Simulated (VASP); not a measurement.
Input of a VASP 6.6.1 run:

Contents of INCAR:

```
ALGO = Normal
EDIFF = 1E-6
ENCUT = 520
GGA = PE
GGA_COMPAT = False
ISIF = 2
ISMEAR = -1
LASPH = True
LCHARG = True
LELF = True
LREAL = False
LVHAR = True
LWAVE = False
NBANDS = 145
NELECT = 252.0
NELM = 120
PREC = Accurate
SIGMA = 0.01
```

Contents of KPOINTS:

```
Automatic mesh
0
Gamma
  2 2 2
  0.5 0.5 0.5
```

Contents of POSCAR:

```
TiGa10O18
1.0
    0.0000000000      9.2496621800      0.0000000000
   -1.3977182400      0.0000000000      5.7085775500
    6.2279771500     -1.5416103600      0.0067278600
Ti Ga O
1 10 18
Direct
    0.1295539000      0.7010192800      0.6923197500
    0.2250428800      0.3196153200      0.3278380000
    0.3057991900      0.2257663800      0.8353817100
    0.0270262800      0.7989962100      0.1761786100
    0.5517704700      0.3162598500      0.3268597600
    0.6385950500      0.1933665400      0.8093641600
    0.3739843000      0.7898437400      0.2055554000
    0.7679094000      0.6783937400      0.6807833800
    0.8849609400      0.3204875700      0.3162554200
    0.9688481800      0.2055101600      0.8176411800
    0.6894381700      0.7946065700      0.1774236300
    0.1721488900      0.7471375800      0.0147925100
    0.1621111900      0.2573026500      0.9995256400
    0.2486651000      0.4282943100      0.6524757500
    0.0575094500      0.5755830000      0.3489602700
    0.0524578400      0.1131054000      0.3185683000
    0.2519976300      0.9193701300      0.6717664000
    0.4980728000      0.7507393100      0.0238933200
    0.5020953100      0.2491976900      0.9883294000
    0.6270791600      0.4177580400      0.6454200700
    0.3847701300      0.5324507200      0.3242951100
    0.3863793300      0.1055164300      0.3440423300
    0.6304971300      0.9025262100      0.6387517200
    0.8325676500      0.7448012300      0.0081967500
    0.8344536300      0.2601474300      0.9933733300
    0.9424980900      0.4337587400      0.6526657500
    0.7308249500      0.5619811700      0.3420732800
    0.7240209600      0.1110585700      0.3138652100
    0.9525208000      0.8841305200      0.6860612200
```

Potentials or basis: VASP PAW PBE potentials, release 64 (Ti_sv, Ga_d, O).

Run with:

```bash
$ cat potpaw_PBE.64/Ti_sv/POTCAR potpaw_PBE.64/Ga_d/POTCAR potpaw_PBE.64/O/POTCAR > POTCAR
$ mpirun -np 1 vasp_std > vasp.out
```

**Question.** Estimate the largest force.

**Answer.** 0.116 eV/Å.

Forces on the atoms (eV/Å):
```
Ti   0.012 -0.030 -0.111
Ga   0.000 -0.010  0.013
Ga  -0.011  0.018  0.000
Ga   0.008 -0.014  0.038
Ga   0.016  0.013  0.004
Ga  -0.021 -0.017 -0.017
Ga   0.030 -0.003  0.005
Ga   0.008  0.011 -0.005
Ga   0.009  0.005  0.012
Ga  -0.025 -0.015 -0.017
Ga   0.004  0.008  0.004
O   -0.020  0.054  0.021
O    0.011  0.023  0.022
O   -0.004  0.033  0.003
O   -0.003 -0.018 -0.010
O    0.042 -0.075 -0.073
O   -0.023  0.023  0.042
O   -0.061  0.036 -0.003
O    0.031 -0.023 -0.011
O    0.002 -0.035  0.013
O    0.009 -0.016  0.025
O    0.014 -0.019 -0.043
O   -0.005 -0.069  0.032
O   -0.020  0.033 -0.007
O    0.024  0.076  0.018
O   -0.014  0.028  0.027
O   -0.012  0.022  0.016
O    0.022 -0.033 -0.015
O   -0.023 -0.006  0.019
```

Caveat: the k points lie up to 0.55 Å⁻¹ apart; the cell carries a net charge on a neutralising background, which shifts energy and pressure.

The PBE single point behind this (29 atoms in its input) took 6.1 min on one MPI rank of AMD EPYC 7R13 (Zen 3). The host was shared, so the time is rough.
